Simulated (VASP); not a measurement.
Write the native input for VASP 6.6.1 that does the following.

| Item | Value |
| --- | --- |
| Task | single point |
| Functional | r2SCAN |
| Potentials or basis | VASP PAW PBE potentials, release 64 (Ta_pv, Si) |
| Cutoff | 520 eV |
| k mesh | 4 × 4 × 2 |
| Occupations | gaussian, width 0.1 eV |
| Spin | no spin polarisation |
| Dipole correction | no |
| Further INCAR settings | ALGO = Normal; EDIFF = 1e-06; NBANDS = 35 |

The system is Ta2Si.

```
Ta Si
1.0
    -3.13522    3.04903    2.53351
     3.09348   -3.04354    2.47573
     3.13037    3.03869   -2.52679
Ta Si
4 2
Direct
  0.65506 0.80065 0.51601
  0.82878 0.35081 0.16099
  0.38031 0.16845 0.51098
  0.17597 0.69160 0.84120
  0.26973 0.26048 0.98905
  0.77220 0.78476 0.99776
```

The input as run:

POSCAR

```
Ta2Si
1.0
   -3.1352151937      3.0490344036      2.5335149993
    3.0934842448     -3.0435399949      2.4757331291
    3.1303686861      3.0386934872     -2.5267923988
Ta Si
4 2
Direct
    0.6550624683      0.8006492982      0.5160073376
    0.8287755016      0.3508092333      0.1609851986
    0.3803075488      0.1684540182      0.5109796438
    0.1759711353      0.6916033230      0.8411975825
    0.2697333859      0.2604811963     -0.0109546062
    0.7722034753      0.7847609141     -0.0022377297
```

INCAR.step1

```
SYSTEM = Ta2Si
PREC = Accurate
ENCUT = 520
ISMEAR = 0
SIGMA = 0.1
LREAL = .FALSE.
LASPH = .TRUE.
NELM = 100
NBANDS = 35
GGA = PE
ALGO = Normal
EDIFF = 1E-4
LWAVE = .TRUE.
LCHARG = .FALSE.
```

INCAR.step2

```
SYSTEM = Ta2Si
PREC = Accurate
ENCUT = 520
EDIFF = 1E-6
ISMEAR = 0
SIGMA = 0.1
LREAL = .FALSE.
LASPH = .TRUE.
NELM = 100
ALGO = Normal
ISIF = 2
LWAVE = .FALSE.
LCHARG = .FALSE.
METAGGA = R2SCAN
LMIXTAU = .TRUE.
NBANDS = 35
ISTART = 1
```

KPOINTS

```
regular mesh
0
G
  4 4 2
  0 0 0
```

Potentials or basis: VASP PAW PBE potentials, release 64 (Ta_pv, Si).

Command:

```console
$ cat potpaw_PBE.64/Ta_pv/POTCAR potpaw_PBE.64/Si/POTCAR > POTCAR
$ cp INCAR.step1 INCAR
$ mpirun -np 1 vasp_std > vasp.out
$ cp INCAR.step2 INCAR
$ mpirun -np 1 vasp_std > vasp.out
```

It gave:

- Pressure: 8.6 GPa
- Largest force: 4.427 eV/Å
- Band gap on the k mesh: zero (band 26 reaches 7.95 eV, above the bottom of band 27 at 7.50 eV)

Caveat: the k points lie up to 0.72 Å⁻¹ apart; the PAW data sets were made with another functional, which shifts forces and pressure a little; spin-orbit coupling is left out, which moves the levels of the heavy elements.

It took 3.3 min on 1 thread of AMD EPYC 9R14 (Zen 4), on a shared host, peak memory 0.24 GiB.
